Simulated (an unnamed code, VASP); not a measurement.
# Be4Mo in VASP and in the unnamed code

```xyz
5
Lattice="3.2488 0.0000 0.0000 0.0000 3.2488 0.0000 0.0000 0.0000 4.4250" Properties=species:S:1:pos:R:3 pbc="T T T"
Be    1.6244    1.6244    1.2465
Be    0.0000    1.6244    0.0000
Be    1.6244    1.6244    3.1785
Be    1.6244    0.0000    0.0000
Mo    0.0000    0.0000    2.2125
```

Alike in both runs: task single point; functional PBE; k mesh 6 × 6 × 4; occupations gaussian, width 0.1 eV; collinear spin.

|  | VASP | unnamed code |
| --- | --- | --- |
| version | VASP 6.6.1 | unnamed code |
| potentials or method | VASP PAW PBE potentials, release 64 (Be, Mo_sv) | scalar-relativistic, plane waves, PAW |
| plane-wave cutoff (eV) | 520 | 420 |
| valence electrons in the cell | 22 | 22 |

VASP gave:

* gap on the k mesh at the Fermi level (eV): none
* pressure (GPa): 0.2
* traceless stress, the component that is largest in VASP (GPa): 1.08
* rms of the force components (eV/Å): 0.020
* net moment per atom (μB): 0.00

Question: Estimate the unnamed code's values.

Answer: gap on the k mesh at the Fermi level (eV): none; pressure (GPa): 0.0; traceless stress, the component that is largest in VASP (GPa): 1.10; rms of the force components (eV/Å): 0.019; net moment per atom (μB): 0.00.

Atom by atom the forces differ by 0.001 eV/Å (rms over components). A gap of «none» marks a metal or a gap that the smearing closes. With one functional, cell and mesh, what is left measures potentials, basis and numerics. The unnamed code's warnings: seeded moment not kept.

Run times:

- unnamed code: 12 s of wall time on 1 thread of an Intel Xeon at 2.5 GHz (Skylake/Cascade Lake), started by `dft run input.yaml --threads 1 --pin off --max-ram 2560MiB --backend cpu --events-out ev --progress --plain --runs-dir out`.

Each run was timed once on a shared host, so it is rough. A time includes anything else that the run computed. The unnamed code was a development build. These times show the scale of the cost.
